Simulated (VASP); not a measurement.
A run of VASP 6.6.1 is set up as follows.

Contents of INCAR:

```
ALGO     = Normal         # electronic algorithm
DIPOL    = 0.5 0.5 0.500
EDIFF    = 1E-7           # SCF threshold, eV
EDIFFG   = -0.02          # ionic threshold
ENCUT    = 450            # plane-wave cutoff, eV
GGA      = PS             # functional
GGA_COMPAT= False        
IBRION   = 2              # ionic algorithm
IDIPOL   = 3            
ISIF     = 2              # what is computed and relaxed
ISMEAR   = 0              # smearing method
KPAR     = 4            
LASPH    = True           # aspherical terms in the spheres
LCHARG   = False          # write CHGCAR
LDIPOL   = True         
LREAL    = False          # projectors in reciprocal space
LWAVE    = False          # write WAVECAR
NELM     = 120            # most SCF steps
NELMDL   = -8           
NELMIN   = 4            
NSW      = 100            # ionic steps
PREC     = Accurate       # precision mode
SIGMA    = 0.05           # smearing width, eV
```

Contents of KPOINTS:

```
k-points
0
Gamma
  4 5 1
```

The input POSCAR:

```
AlP
1.0
    7.7362367707      0.0000000000      0.0000000000
    0.0000000000      5.4703454814      0.0000000000
    0.0000000000      0.0000000000     20.8021775780
Al P
8 8
Selective dynamics
Direct
    0.2500000000      0.5000000000      0.3605391778  F F F
    0.7500000000      0.5000000000      0.3605391778  F F F
    0.5000000000      0.0000000000      0.4535130593  F F F
    0.0000000000      0.0000000000      0.4535130593  F F F
    0.7500000000      0.5000000000      0.5464869407  T T T
    0.2500000000      0.5000000000      0.5464869407  T T T
    0.0000000000      0.0000000000      0.6394608222  T T T
    0.5000000000      0.0000000000      0.6394608222  T T T
    0.5000000000      0.2500000000      0.3605391778  F F F
    0.0000000000      0.2500000000      0.3605391778  F F F
    0.7500000000      0.7500000000      0.4535130593  F F F
    0.2500000000      0.7500000000      0.4535130593  F F F
    0.0000000000      0.2500000000      0.5464869407  T T T
    0.5000000000      0.2500000000      0.5464869407  T T T
    0.2500000000      0.7500000000      0.6394608222  T T T
    0.7500000000      0.7500000000      0.6394608222  T T T
```

Potentials or basis: VASP PAW PBE potentials, release 64 (Al, P).

The run is started by

```console
$ cat potpaw_PBE.64/Al/POTCAR potpaw_PBE.64/P/POTCAR > POTCAR
$ mpirun -np 4 vasp_std > vasp.out
```

Predict the energy gained by relaxing.

79.6 meV/atom.

Predict the band gap on the k mesh.

1.08 eV.

Final structure:
```
Al P
1.0
     7.73624    0.00000    0.00000
     0.00000    5.47035    0.00000
     0.00000    0.00000   20.80218
Al P
8 8
Direct
  0.25000 0.50000 0.36054
  0.75000 0.50000 0.36054
  0.50000 0.00000 0.45351
  0.00000 0.00000 0.45351
  0.75000 0.50040 0.55014
  0.25000 0.50040 0.55014
  0.00000 0.92678 0.61747
  0.50000 0.92678 0.61747
  0.50000 0.25000 0.36054
  0.00000 0.25000 0.36054
  0.75000 0.75000 0.45351
  0.25000 0.75000 0.45351
  0.00000 0.25330 0.54667
  0.50000 0.25330 0.54667
  0.25000 0.72247 0.64725
  0.75000 0.72247 0.64725
```

Timing: a run of the PBEsol relaxation behind this (16 atoms in its input) took 47 min of wall time on 4 MPI ranks of Intel Xeon Platinum 8259CL (Skylake/Cascade Lake). The host was shared with other jobs.
